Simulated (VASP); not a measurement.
A run of VASP 6.6.1 is set up as follows.

File INCAR:

```
  ALGO = Normal
  EDIFF = 1E-6
  ENCUT = 500
  GGA = PE
  GGA_COMPAT = F
  ISIF = 2
  ISMEAR = -1
  LASPH = T
  LCHARG = F
  LREAL = F
  LWAVE = F
  NBANDS = 22
  NELM = 120
  PREC = Accurate
  SIGMA = 0.15
```

Contents of KPOINTS:

```
k-points
0
Gamma
  12 12 4
```

Contents of POSCAR:

```
Rb3H
1.0
    4.6145889790      0.0000000000      0.0000000000
   -2.3072944895      3.9963512839      0.0000000000
    0.0000000000      0.0000000000     12.1395514877
Rb H
3 1
Direct
    0.0000000000      0.0000000000      0.0000000000
    0.3333333333      0.6666666667      0.3591777596
    0.6666666667      0.3333333333      0.6408222404
    0.0000000000      0.0000000000      0.5000000000
```

Potentials or basis: VASP PAW PBE potentials, release 64 (Rb_sv, H).

Run with:

```console
$ cat potpaw_PBE.64/Rb_sv/POTCAR potpaw_PBE.64/H/POTCAR > POTCAR
$ mpirun -np 1 vasp_std > vasp.out
```

Task: Predict the band gap on the k mesh.

Result: Zero (bands 14 and 15 overlap by 2.02 eV).

Task: Estimate the pressure.

Result: 0.0 GPa.

Forces in eV/Å, atoms in the order of the input:
```
Rb   0.000  0.000  0.000
Rb   0.000  0.000 -0.002
Rb   0.000  0.000  0.002
H    0.000  0.000  0.000
```

The PBE single point behind this (4 atoms in its input) took 7.2 min (wall time) on one MPI rank of virtual AMD Turin. The host was shared with other jobs, which can slow a run.
